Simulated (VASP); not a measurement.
# Bi3O (P-6m2) in VASP: single point with PBE

Aim: the single point of Bi3O with PBE.

Everything below comes from runs of VASP 6.6.1. Logs are shortened: lines on timing, memory, paths and dates and some standing lists are left out, and cuts for length are marked.

### 1 The cell of the first run

The structure is hexagonal, space group P-6m2 (No. 187). Conventional cell: a = 3.452 Å, b = 3.452 Å, c = 9.530 Å, α = 90.00°, β = 90.00°, γ = 120.00°. Within 4.5 Å of Bi (site symmetry -6m2) lie 12 Bi at 3.45 to 3.63 Å. Bi (site symmetry 3m) has 3 O at 2.64 Å and 10 Bi at 3.45 to 3.63 Å within 3.7 Å. Within 3.5 Å of O (site symmetry -6m2) lie 6 Bi at 2.64 Å and 6 O at 3.45 Å.

The cell was generated, and may not be a known phase.

### 2 Single point, PBE

Input file INCAR:

```
SYSTEM = Bi3O
PREC = Accurate
ENCUT = 600
EDIFF = 1E-6
ISMEAR = 0
SIGMA = 0.2
LREAL = .False.
LASPH = .True.
NELM = 120
ALGO = Normal
ISIF = 2
LWAVE = .False.
LCHARG = .False.
GGA = PE
NBANDS = 34
GGA_COMPAT = .False.
```

Input file KPOINTS:

```
regular mesh
0
Gamma
  7 7 2
  0 0 0
```

Input file POSCAR:

```
Bi3O
1.0
    3.4523865583     -0.0000000029      0.0000000000
   -1.7261932766      2.9898544646      0.0000000000
    0.0000000000      0.0000000000      9.5299056900
Bi O
3 1
Direct
    0.0000000000      0.0000000000      0.0000000000
    0.6666666667      0.3333333333      0.6820180108
    0.6666666667      0.3333333333      0.3179819892
    0.0000000000      0.0000000000      0.5000000000
```

Potentials or basis: VASP PAW PBE potentials, release 64 (Bi_d, O).

On the command line:

```sh
$ cat potpaw_PBE.64/Bi_d/POTCAR potpaw_PBE.64/O/POTCAR > POTCAR
$ mpirun -np 1 vasp_std > vasp.out
```

OUTCAR:

```text
SYSTEM = Bi3O
   PREC = Accurate
   ENCUT = 600
   EDIFF = 1E-6
   ISMEAR = 0
   LREAL = .False.
   LASPH = .True.
   NELM = 120
   ISIF = 2
   GGA = PE

 ion  position               nearest neighbor table
   1  0.000  0.000  0.000-   2 3.63   3 3.63   2 3.63   3 3.63   2 3.63   3 3.63
   2  0.667  0.333  0.682-   4 2.64   4 2.64   4 2.64   3 3.47   1 3.63   1 3.63   1 3.63
   3  0.667  0.333  0.318-   4 2.64   4 2.64   4 2.64   2 3.47   1 3.63   1 3.63   1 3.63
   4  0.000  0.000  0.500-   2 2.64   3 2.64   2 2.64   3 2.64   2 2.64   3 2.64

  LATTYP: Found a hexagonal cell.
 ALAT       =     3.4523865583
 C/A-ratio  =     2.7603819935

  Lattice vectors:

 A1 = (   3.4523865583,  -0.0000000029,   0.0000000000)
 A2 = (  -1.7261932766,   2.9898544646,   0.0000000000)
 A3 = (   0.0000000000,   0.0000000000,   9.5299056900)

Analysis of symmetry for initial positions (statically):
=====================================================================
 Subroutine PRICEL returns:
 Original cell was already a primitive cell.

 Routine SETGRP: Setting up the symmetry group for a
 hexagonal supercell.

 Subroutine GETGRP returns: Found 12 space group operations
 (whereof 12 operations were pure point group operations)
 out of a pool of 24 trial point group operations.

The static configuration has the point symmetry D_3h.

Analysis of symmetry for dynamics (positions and initial velocities):
=====================================================================
 Subroutine PRICEL returns:
 Original cell was already a primitive cell.

 Routine SETGRP: Setting up the symmetry group for a
 hexagonal supercell.

 Subroutine GETGRP returns: Found 12 space group operations
 (whereof 12 operations were pure point group operations)
 out of a pool of 24 trial point group operations.

The dynamic configuration has the point symmetry D_3h.

 Subroutine INISYM returns: Found 12 space group operations
 (whereof 12 operations are pure point group operations),
 and found     1 'primitive' translations

----------------------------------------------------------------------------------------

                                     Primitive cell

  volume of cell :      98.3690

  direct lattice vectors                    reciprocal lattice vectors
[... 79 lines left out ...]
   LASPH  =      T    aspherical Exc in radial PAW
   ENCUT  =  600.0 eV  44.10 Ry    6.64 a.u.   6.90  6.90 19.03*2*pi/ulx,y,z
   NELM   =    120;   NELMIN=  2; NELMDL= -5     # of ELM steps
   EDIFF  = 0.1E-05   stopping-criterion for ELM
   LREAL  =      F    real-space projection
   EDIFFG = 0.1E-04   stopping-criterion for IOM
   NSW    =      0    number of steps for IOM
   IBRION =     -1    ionic relax: 0-MD 1-quasi-New 2-CG
   NFREE  =      0    steps in history (QN), initial steepest desc. (CG)
   ISIF   =      2    stress and relaxation
   ISYM   =      2    0-nonsym 1-usesym 2-fastsym
   POTIM  = 0.5000    time-step for ionic-motion
   TEBEG  =    0.0;   TEEND  =   0.0 temperature during run
   PSTRESS=    0.0 pullay stress
   NELECT =      51.0000    total number of electrons
   NUPDOWN=      -1.0000    fix difference up-down
   EMIN   =  10.00;   EMAX   =-10.00  energy-range for DOS
   EFERMI =   0.00;   METHOD = LEGACY
   ISMEAR =     0;   SIGMA  =   0.20  broadening in eV -4-tet -1-fermi 0-gaus
   EFERMI_NEDOS =   21; number of points for ismear=-14 and -15
   IALGO  =     38    algorithm
   IMIX   =      4    mixing-type and parameters
     AMIX     =   0.40;   BMIX     =  1.00
     AMIX_MAG =   1.60;   BMIX_MAG =  1.00
  volume/ion in A,a.u.               =      24.59       165.96
  Fermi-wavevector in a.u.,A,eV,Ry     =   1.315161  2.485294 23.533290  1.729648
  Thomas-Fermi vector in A             =   2.445363
   LORBIT       =      0    0 simple, 1 ext, 2 COOP (PROOUT), +10 PAW based schemes
   GGA     = PE    functional components
   LHFCALC =     F    Hartree Fock is set to
   AEXX    =    0.0000 exact exchange contribution
   IVDW    =     0    specifies the selected vdW correction
   LEPSILON=     F    determine dielectric tensor
   LRPA    =     F    only Hartree local field effects (RPA)
 non-spin polarized calculation
 Gauss-broadening in eV      SIGMA  =   0.20
  energy-cutoff  :      600.00
  volume of cell :       98.37
 maximum number of plane-waves:      3304
 NGX is ok and might be reduce to    28

 number of electron      51.0000009 magnetization

 Free energy of the ion-electron system (eV)
  ---------------------------------------------------
  ext. energy  EPLUGINS =         0.00000000
  ---------------------------------------------------
  free energy    TOTEN  =       -17.25776996 eV

  energy without entropy =      -17.22316578  energy(sigma->0) =      -17.24046787

 E-fermi :   7.9565     XC(G=0): -10.4965

 val. band max:        7.8791707771   @ k =   0.4286   0.1429   0.5000
 cond. band min:       7.9568816864   @ k =   0.4286   0.1429   0.5000
 fundamental gap:      0.0777109093
 Fermi energy:         7.9564905732

 k-point     1 :       0.0000    0.0000    0.0000
  band No.  band energies     occupation
      1     -15.4975      2.00000
      2     -15.4240      2.00000
      3     -15.3796      2.00000
      4     -15.3796      2.00000
      5     -15.3763      2.00000
      6     -15.3763      2.00000
[... 581 lines left out ...]
     33      15.9964      0.00000
     34      16.4601      0.00000

------------------------ aborting loop because EDIFF is reached ----------------------------------------

  FORCE on cell =-STRESS in cart. coord.  units (eV):
  Direction    XX          YY          ZZ          XY          YZ          ZX
  --------------------------------------------------------------------------------------
  -------------------------------------------------------------------------------------
  Total        0.0210928      0.0210928     -0.0113421      0.0000000      0.0000000      0.0000000
  in kB        0.3435472      0.3435472     -0.1847332      0.0000000      0.0000000      0.0000000
  external PRESSURE =       0.1674538 kB  Pullay stress =       0.0000000 kB

 VOLUME and BASIS-vectors are now :
 -----------------------------------------------------------------------------
  energy-cutoff  :      600.00
  volume of cell :       98.37
      direct lattice vectors                 reciprocal lattice vectors
     3.452386558 -0.000000003  0.000000000     0.289654702  0.167232220  0.000000000
    -1.726193277  2.989854465  0.000000000     0.000000000  0.334464440  0.000000000
     0.000000000  0.000000000  9.529905690     0.000000000  0.000000000  0.104932833

 POSITION                                       TOTAL-FORCE (eV/Angst)
 -----------------------------------------------------------------------------------
      0.00000      0.00000      0.00000         0.000000     -0.000000      0.000000
      1.72619      0.99662      6.49957        -0.000000      0.000000     -0.012138
      1.72619      0.99662      3.03034        -0.000000      0.000000      0.012138
      0.00000      0.00000      4.76495         0.000000     -0.000000      0.000000
 -----------------------------------------------------------------------------------
    total drift:                                0.000000     -0.000000      0.000000

  FREE ENERGIE OF THE ION-ELECTRON SYSTEM (eV)
  ---------------------------------------------------
  free  energy   TOTEN  =       -17.2577699576 eV

  energy  without entropy=      -17.2231657752  energy(sigma->0) =      -17.24046787
```

OSZICAR:

```text
N       E                     dE             d eps       ncg     rms          rms(c)
DAV:   1     0.634625483512E+03    0.63463E+03   -0.28065E+04  1088   0.206E+03
DAV:   2     0.607408528725E+02   -0.57388E+03   -0.55780E+03  1104   0.547E+02
DAV:   3    -0.154312925588E+02   -0.76172E+02   -0.74207E+02  1326   0.202E+02
DAV:   4    -0.194152041314E+02   -0.39839E+01   -0.39581E+01  1222   0.464E+01
DAV:   5    -0.195812045152E+02   -0.16600E+00   -0.16597E+00  1546   0.932E+00    0.925E+00
DAV:   6    -0.184380308905E+02    0.11432E+01   -0.14468E+01  1542   0.240E+01    0.943E+00
DAV:   7    -0.172421818535E+02    0.11958E+01   -0.62456E+00  1452   0.133E+01    0.172E+00
DAV:   8    -0.172791990625E+02   -0.37017E-01   -0.74666E-01  1166   0.350E+00    0.995E-01
DAV:   9    -0.172768508706E+02    0.23482E-02   -0.14155E-01  1610   0.218E+00    0.115E+00
DAV:  10    -0.172573710936E+02    0.19480E-01   -0.76638E-02  1484   0.149E+00    0.175E-01
DAV:  11    -0.172576570220E+02   -0.28593E-03   -0.96954E-03  1234   0.467E-01    0.492E-02
DAV:  12    -0.172578649816E+02   -0.20796E-03   -0.13610E-03  1620   0.222E-01    0.646E-02
DAV:  13    -0.172577847735E+02    0.80208E-04   -0.48568E-04  1490   0.142E-01    0.283E-02
DAV:  14    -0.172577697615E+02    0.15012E-04   -0.68534E-05  1230   0.468E-02    0.648E-03
DAV:  15    -0.172577698758E+02   -0.11433E-06   -0.11141E-05  1080   0.180E-02    0.112E-03
DAV:  16    -0.172577699576E+02   -0.81731E-07   -0.51421E-07   596   0.515E-03
   1 F= -.17257770E+02 E0= -.17240468E+02  d E =-.346042E-01
```

Run time: 99 s. Hardware: 1 thread of Intel Xeon 8481C, shared host; peak memory 0.25 GiB.

What came out:

```yaml
Free_energy: -17.2578 eV
Pressure: 0.0 GPa
Largest_force: 0.012 eV/Å
Band_gap_on_the_k_mesh: zero (an odd number of electrons rules out a gap without spin polarisation)
```

Forces on the atoms (eV/Å):
```
Bi   0.000  0.000  0.000
Bi   0.000  0.000 -0.012
Bi   0.000  0.000  0.012
O    0.000  0.000  0.000
```

Caveat: spin-orbit coupling is left out, which moves the levels of the heavy elements.

The gap in the log of VASP goes by the Fermi energy; the results here count the filled bands.